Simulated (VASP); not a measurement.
# Ag (Im-3m) in VASP: settings compared

Aim: see how the results for Ag move with the level of theory and the settings. Levels: PBE, PBEsol, PBEsol+D3(BJ). Tasks: elastic constants, phonons.

All numbers are computed with VASP 6.6.1; they aren't measurements. Logs are shortened: lines on timing, memory, paths and dates and some standing lists are left out, and cuts for length are marked.

## Step 1: The cell of the first run

It takes space group Im-3m (No. 229, cubic). The conventional cell has a = 3.311 Å, b = 3.311 Å, c = 3.311 Å, α = 90.00°, β = 90.00°, γ = 90.00°. Ag (site symmetry m-3m) has 14 Ag at 2.87 to 3.31 Å within 3.8 Å.

## Step 2: Elastic constants, PBE

Contents of INCAR:

```
SYSTEM = Ag
ALGO = Normal
EDIFF = 1E-8
ENCUT = 600
GGA = PE
IBRION = 6
ISIF = 3
ISMEAR = -1
LASPH = .TRUE.
LCHARG = .FALSE.
LREAL = .FALSE.
LWAVE = .FALSE.
NELM = 60
NFREE = 2
NSW = 1
POTIM = 0.015
PREC = Accurate
SIGMA = 0.05
```

Contents of KPOINTS:

```
k-points
0
G
  8 8 8
  0 0 0
```

Contents of POSCAR:

```
Ag
1.0
   -1.6556540000      1.6556540000      1.6556540000
    1.6556540000     -1.6556540000      1.6556540000
    1.6556540000      1.6556540000     -1.6556540000
Ag
1
Direct
    0.0000000000      0.0000000000      0.0000000000
```

Potentials or basis: VASP PAW PBE potentials, release 64 (Ag).

Started as:

```sh
cat potpaw_PBE.64/Ag/POTCAR > POTCAR
mpirun -np 1 vasp_std > vasp.out
```

OUTCAR:

```text
SYSTEM = Ag
   EDIFF = 1E-8
   ENCUT = 600
   GGA = PE
   IBRION = 6
   ISIF = 3
   ISMEAR = -1
   LASPH = .TRUE.
   LREAL = .FALSE.
   NELM = 60
   NFREE = 2
   NSW = 1
   POTIM = 0.015
   PREC = Accurate

 ion  position               nearest neighbor table
   1  0.000  0.000  0.000-

  LATTYP: Found a body centered cubic cell.
 ALAT       =     3.3113080000

  Lattice vectors:

 A1 = (  -1.6556540000,   1.6556540000,   1.6556540000)
 A2 = (   1.6556540000,  -1.6556540000,   1.6556540000)
 A3 = (   1.6556540000,   1.6556540000,  -1.6556540000)

Analysis of symmetry for initial positions (statically):
=====================================================================
 Subroutine PRICEL returns:
 Original cell was already a primitive cell.

 Routine SETGRP: Setting up the symmetry group for a
 body centered cubic supercell.

 Subroutine GETGRP returns: Found 48 space group operations
[... 9 lines left out ...]

 Routine SETGRP: Setting up the symmetry group for a
 body centered cubic supercell.

 Subroutine GETGRP returns: Found 48 space group operations
[... 11 lines left out ...]
                                     Primitive cell

  volume of cell :      18.1538

  direct lattice vectors                    reciprocal lattice vectors
    -1.655654000  1.655654000  1.655654000     0.000000000  0.301995465  0.301995465
     1.655654000 -1.655654000  1.655654000     0.301995465  0.000000000  0.301995465
     1.655654000  1.655654000 -1.655654000     0.301995465  0.301995465  0.000000000

  length of vectors
     2.867676848  2.867676848  2.867676848     0.427086083  0.427086083  0.427086083

  position of ions in fractional coordinates (direct lattice)
     0.000000000  0.000000000  0.000000000

  ion indices of the primitive-cell ions
   primitive index   ion index
                 1           1

----------------------------------------------------------------------------------------

 KPOINTS: k-points

Automatic generation of k-mesh.
 Grid dimensions read from file:
 generate k-points for:    8    8    8

 Generating k-lattice:

  Cartesian coordinates                     Fractional coordinates (reciprocal lattice)
     0.000000000  0.037749433  0.037749433     0.125000000  0.000000000  0.000000000
     0.037749433  0.000000000  0.037749433     0.000000000  0.125000000  0.000000000
     0.037749433  0.037749433  0.000000000     0.000000000  0.000000000  0.125000000

  Length of vectors
     0.053385760  0.053385760  0.053385760

  Shift w.r.t. Gamma in fractional coordinates (k-lattice)
     0.000000000  0.000000000  0.000000000

 Subroutine IBZKPT returns following result:
 ===========================================

 Found     29 irreducible k-points:

 Following reciprocal coordinates:
            Coordinates               Weight
  0.000000  0.000000  0.000000      1.000000
  0.125000  0.000000  0.000000     12.000000
  0.250000  0.000000  0.000000     12.000000
  0.375000  0.000000  0.000000     12.000000
  0.500000  0.000000  0.000000      6.000000
  0.125000  0.125000  0.000000     24.000000
[... 16 lines left out ...]
 -0.250000  0.250000  0.250000      6.000000
 -0.375000  0.375000  0.250000     24.000000
 [... further k-points ...]
   k-points           NKPTS =     29   k-points in BZ     NKDIM =     29   number of bands    NBANDS=      9
   number of dos      NEDOS =    301   number of ions     NIONS =      1
   total plane-waves  NPLWV =  13824
   dimension x,y,z NGX =    24 NGY =   24 NGZ =   24
[... 48 lines left out ...]
  volume of cell :       18.15
 maximum number of plane-waves:       622
   NGX = 11   NGY = 11   NGZ = 11

--------------------------------------- Ionic step        1  -------------------------------------------

 number of electron      11.0000001 magnetization

 Free energy of the ion-electron system (eV)
  ---------------------------------------------------
  ext. energy  EPLUGINS =         0.00000000
  ---------------------------------------------------
  free energy    TOTEN  =        -2.64082031 eV

  energy without entropy =       -2.63106356  energy(sigma->0) =       -2.63594194

------------------------ aborting loop because EDIFF is reached ----------------------------------------

  FORCE on cell =-STRESS in cart. coord.  units (eV):
  Direction    XX          YY          ZZ          XY          YZ          ZX
  --------------------------------------------------------------------------------------
  -------------------------------------------------------------------------------------
  Total       -0.0935274     -0.0935274     -0.0935274     -0.0000000      0.0000000     -0.0000000
  in kB       -8.2543122     -8.2543122     -8.2543122     -0.0000000      0.0000000     -0.0000000
  external PRESSURE =      -8.2543122 kB  Pullay stress =       0.0000000 kB
[... 86 lines left out ...]
  FREE ENERGIE OF THE ION-ELECTRON SYSTEM (eV)
  ---------------------------------------------------
  free  energy   TOTEN  =        -2.6415892284 eV

  energy  without entropy=       -2.6325094278  energy(sigma->0) =       -2.63704933

[... ionic steps 4 to 12 ...]

--------------------------------------- Ionic step       13  -------------------------------------------

 number of electron      11.0000001 magnetization

------------------------ aborting loop because EDIFF is reached ----------------------------------------
[... 65 lines left out ...]
--------------------------------------- Ionic step       15  -------------------------------------------

 number of electron      11.0000001 magnetization

 Free energy of the ion-electron system (eV)
  ---------------------------------------------------
  ext. energy  EPLUGINS =         0.00000000
  ---------------------------------------------------
  free energy    TOTEN  =        -2.64082030 eV

  energy without entropy =       -2.63106355  energy(sigma->0) =       -2.63594193

 E-fermi :   7.7518     XC(G=0): -11.8414

 val. band max:        7.6722221113   @ k =   0.5000   0.0000   0.0000
 cond. band min:       7.7662900002   @ k =   0.3750   0.1250  -0.0000
 fundamental gap:      0.0940678890
 Fermi energy:         7.7518426387

 k-point     1 :       0.0000    0.0000    0.0000
  band No.  band energies     occupation
      1       0.2761      2.00000
      2       2.8875      2.00000
      3       2.8875      2.00000
      4       2.8875      2.00000
      5       4.0881      2.00000
      6       4.0881      2.00000
      7      25.3397      0.00000
      8      25.3397      0.00000
      9      25.3397      0.00000
[... 265 lines left out ...]
 k-point    24 :      -0.3750    0.3750    0.2500
  band No.  band energies     occupation
      1       2.2749      2.00000
      2       2.5436      2.00000
      3       3.3425      2.00000
      4       3.7076      2.00000
      5       4.4857      2.00000
      6       7.9703      0.02502
      7      15.7556      0.00000
      8      18.1743      0.00000
      9      20.6230      0.00000

 [... further k-points ...]
[... 5 lines left out ...]
  --------------------------------------------------------------------------------------
  -------------------------------------------------------------------------------------
  Total       -0.0934737     -0.0934737     -0.0934737      0.0000000      0.0000000      0.0000000
  in kB       -8.2495680     -8.2495680     -8.2495680      0.0000000      0.0000000      0.0000000
  external PRESSURE =      -8.2495680 kB  Pullay stress =       0.0000000 kB
[... 16 lines left out ...]
  FREE ENERGIE OF THE ION-ELECTRON SYSTEM (eV)
  ---------------------------------------------------
  free  energy   TOTEN  =        -2.6408203013 eV

  energy  without entropy=       -2.6310635505  energy(sigma->0) =       -2.63594193

 INTERNAL STRAIN TENSORS FROM STRAINED CELLS
 ============================================

 INTERNAL STRAIN TENSOR FOR ION    1 for displacements in x,y,z  (eV/Angst):
          X           Y           Z          XY          YZ          ZX
  --------------------------------------------------------------------------------
  x    -0.00000    -0.00000     0.00000     0.00000     0.00000    -0.00000
  y     0.00000     0.00000    -0.00000    -0.00000     0.00000    -0.00000
  z    -0.00000     0.00000     0.00000    -0.00000    -0.00000     0.00000

 INTERNAL STRAIN TENSORS FROM DISPLACED ATOMS
 ============================================

 INTERNAL STRAIN TENSOR FOR ION    1 for displacements in x,y,z  (eV/Angst):
          X           Y           Z          XY          YZ          ZX
  --------------------------------------------------------------------------------
  x     0.00000     0.00000     0.00000     0.00000     0.00000     0.00000
  y     0.00000     0.00000     0.00000     0.00000     0.00000     0.00000
  z     0.00000     0.00000     0.00000     0.00000     0.00000     0.00000

 Eigenvectors and eigenvalues of the dynamical matrix
 ----------------------------------------------------

   1 f  =    0.000000 THz     0.000000 2PiTHz    0.000000 cm-1     0.000000 meV
             X         Y         Z           dx          dy          dz
      0.000000  0.000000  0.000000     0.196116    0.980581    0.000000

   2 f  =    0.000000 THz     0.000000 2PiTHz    0.000000 cm-1     0.000000 meV
             X         Y         Z           dx          dy          dz
      0.000000  0.000000  0.000000     0.980581   -0.196116    0.000000

   3 f  =    0.000000 THz     0.000000 2PiTHz    0.000000 cm-1     0.000000 meV
             X         Y         Z           dx          dy          dz
      0.000000  0.000000  0.000000     0.000000    0.000000    1.000000

--------------------------------------------------------------------------------------------------------

 ELASTIC MODULI CONTR FROM IONIC RELAXATION (kBar)
 Direction    XX          YY          ZZ          XY          YZ          ZX
 --------------------------------------------------------------------------------
 XX           0.0000      0.0000      0.0000      0.0000      0.0000      0.0000
 YY           0.0000      0.0000      0.0000      0.0000      0.0000      0.0000
 ZZ           0.0000      0.0000      0.0000      0.0000      0.0000      0.0000
 XY           0.0000      0.0000      0.0000      0.0000      0.0000      0.0000
 YZ           0.0000      0.0000      0.0000      0.0000      0.0000      0.0000
 ZX           0.0000      0.0000      0.0000      0.0000      0.0000      0.0000
 --------------------------------------------------------------------------------

 TOTAL ELASTIC MODULI (kBar)
 Direction    XX          YY          ZZ          XY          YZ          ZX
 --------------------------------------------------------------------------------
 XX         352.8365   1028.8036   1028.8036     -0.0000     -0.0000      0.0000
 YY        1028.8036    352.8365   1028.8036      0.0000      0.0000     -0.0000
 ZZ        1028.8036   1028.8036    352.8365     -0.0000      0.0000      0.0000
 XY          -0.0000      0.0000     -0.0000   -367.3705      0.0000      0.0000
 YZ          -0.0000      0.0000      0.0000      0.0000   -367.3705      0.0000
 ZX           0.0000     -0.0000      0.0000      0.0000      0.0000   -367.3705
 --------------------------------------------------------------------------------
```

Wall time 2.2 min (1 thread of AMD EPYC 7R43 (Zen 3), shared host); peak memory 0.16 GiB.

What came out:

* Elastic constants C11, C12, C44: 34, 102, -37 GPa
* Voigt bulk modulus: 80 GPa

Elastic tensor in Voigt notation (GPa, in the Cartesian axes of the cell as first typed):
```
 34 102 102   0   0   0
102  34 102   0   0   0
102 102  34   0   0   0
  0   0   0 -37   0   0
  0   0   0   0 -37   0
  0   0   0   0   0 -37
```

Clamped-ion elastic tensor (GPa):
```
 34 102 102   0   0   0
102  34 102   0   0   0
102 102  34   0   0   0
  0   0   0 -37   0   0
  0   0   0   0 -37   0
  0   0   0   0   0 -37
```

Pressure term: the cell is under a tension of 0.83 GPa (a pressure of −0.83 GPa), the mean of the first three numbers on OUTCAR's first "in kB" line. By convention, VASP's IBRION = 6 tables give the curvature of the energy in logarithmic strain, while the moduli and stability follow from the slopes of stress against strain. In a stressed cell the two differ by the pressure in the nine constants of the upper-left block (C11, C12, …, C33). So 0.83 GPa was taken from those nine, and the others, such as C44, are unchanged. That makes C11 34 GPa in place of 35. The table in the OUTCAR excerpt is as VASP printed it.

Caveat: the elastic tensor has a negative eigenvalue, so either the cell is unstable as it stands or the mesh is too thin.

## Step 3: Elastic constants, PBEsol

Contents of INCAR:

```
  PREC = Accurate
  ENCUT = 600
  EDIFF = 1E-8
  ISMEAR = -1
  SIGMA = 0.05
  LREAL = False
  LASPH = True
  NELM = 100
  ALGO = Normal
  ISIF = 3
  LWAVE = False
  LCHARG = True
  GGA = PS
  IBRION = 6
  NFREE = 2
  POTIM = 0.015
  NSW = 1
```

Contents of KPOINTS:

```
Automatic mesh
0
Gamma
  8 8 8
```

POSCAR is that of step 2.

Potentials or basis: VASP PAW PBE potentials, release 64 (Ag).

Started as:

```sh
cat potpaw_PBE.64/Ag/POTCAR > POTCAR
mpirun -np 1 vasp_std > vasp.out
```

OUTCAR:

```text
PREC = Accurate
   ENCUT = 600
   EDIFF = 1E-8
   ISMEAR = -1
   LREAL = False
   LASPH = True
   NELM = 100
   ISIF = 3
   GGA = PS
   IBRION = 6
   NFREE = 2
   POTIM = 0.015
   NSW = 1

 ion  position               nearest neighbor table
   1  0.000  0.000  0.000-

  LATTYP: Found a body centered cubic cell.
[... 720 lines left out ...]
      0.000000  0.000000  0.000000     0.708005   -0.706208    0.000000

   2 f/i=    0.000000 THz     0.000000 2PiTHz    0.000000 cm-1     0.000000 meV
             X         Y         Z           dx          dy          dz
      0.000000  0.000000  0.000000    -0.706208   -0.708005    0.000000

   3 f/i=    0.000000 THz     0.000000 2PiTHz    0.000000 cm-1     0.000000 meV
             X         Y         Z           dx          dy          dz
      0.000000  0.000000  0.000000     0.000000    0.000000    1.000000

--------------------------------------------------------------------------------------------------------

 ELASTIC MODULI CONTR FROM IONIC RELAXATION (kBar)
 Direction    XX          YY          ZZ          XY          YZ          ZX
 --------------------------------------------------------------------------------
 XX           0.0000      0.0000      0.0000      0.0000      0.0000      0.0000
 YY           0.0000      0.0000      0.0000      0.0000      0.0000      0.0000
 ZZ           0.0000      0.0000      0.0000      0.0000      0.0000      0.0000
 XY           0.0000      0.0000      0.0000      0.0000      0.0000      0.0000
 YZ           0.0000      0.0000      0.0000      0.0000      0.0000      0.0000
 ZX           0.0000      0.0000      0.0000      0.0000      0.0000      0.0000
 --------------------------------------------------------------------------------

 TOTAL ELASTIC MODULI (kBar)
 Direction    XX          YY          ZZ          XY          YZ          ZX
 --------------------------------------------------------------------------------
 XX         320.9635    966.3821    966.3821     -0.0000      0.0000     -0.0000
 YY         966.3821    320.9635    966.3821     -0.0000      0.0000      0.0000
 ZZ         966.3821    966.3821    320.9635      0.0000      0.0000     -0.0000
 XY          -0.0000     -0.0000      0.0000   -352.9953      0.0000      0.0000
 YZ           0.0000      0.0000      0.0000      0.0000   -352.9953      0.0000
 ZX          -0.0000      0.0000     -0.0000      0.0000      0.0000   -352.9953
 --------------------------------------------------------------------------------
```

OSZICAR:

```text
N       E                     dE             d eps       ncg     rms          rms(c)
DAV:   1     0.481155078916E+02    0.48116E+02   -0.61177E+03   538   0.123E+03
DAV:   2    -0.315590142608E+01   -0.51271E+02   -0.49465E+02   538   0.217E+02
DAV:   3    -0.352131077979E+01   -0.36541E+00   -0.36536E+00   633   0.232E+01
[... 155 lines left out ...]
DAV:   3    -0.319260721194E+01    0.22388E-03   -0.65503E-04   542   0.230E-01    0.989E-03
DAV:   4    -0.319260521436E+01    0.19976E-05   -0.13244E-05   536   0.357E-02    0.294E-03
DAV:   5    -0.319260523173E+01   -0.17380E-07   -0.31042E-07   561   0.548E-03    0.106E-03
DAV:   6    -0.319260515019E+01    0.81546E-07   -0.62020E-09   330   0.901E-04    0.296E-05
DAV:   7    -0.319260515178E+01   -0.15948E-08   -0.32972E-10   294   0.197E-04
  15 F= -.31926052E+01 E0= -.31878874E+01  d E =-.943559E-02
```

Run time: 2.1 min. Hardware: 1 thread of AMD EPYC 7R43 (Zen 3), shared host; peak memory 0.17 GiB.

Results:

* Elastic constants C11, C12, C44: 25, 89, -35 GPa
* Voigt bulk modulus: 68 GPa

Elastic tensor in Voigt notation (GPa, in the Cartesian axes of the cell as first typed):
```
 25  89  89   0   0   0
 89  25  89   0   0   0
 89  89  25   0   0   0
  0   0   0 -35   0   0
  0   0   0   0 -35   0
  0   0   0   0   0 -35
```

Clamped-ion elastic tensor (GPa):
```
 25  89  89   0   0   0
 89  25  89   0   0   0
 89  89  25   0   0   0
  0   0   0 -35   0   0
  0   0   0   0 -35   0
  0   0   0   0   0 -35
```

Pressure term: here the cell is under a tension of 7.4 GPa (a pressure of −7.4 GPa), so 7.4 GPa was taken from the nine constants of the upper-left block (C11, C12, …, C33). That makes C11 25 GPa in place of 32, and the Voigt bulk modulus 68 GPa in place of 75. The table in the OUTCAR excerpt is as VASP printed it.

Caveat: the cell is under stress, which shifts elastic constants; the elastic tensor has a negative eigenvalue, so either the cell is unstable as it stands or the mesh is too thin; the PAW data sets were made with another functional, which shifts forces and pressure a little.

(Part 1 of 2 ends here.)
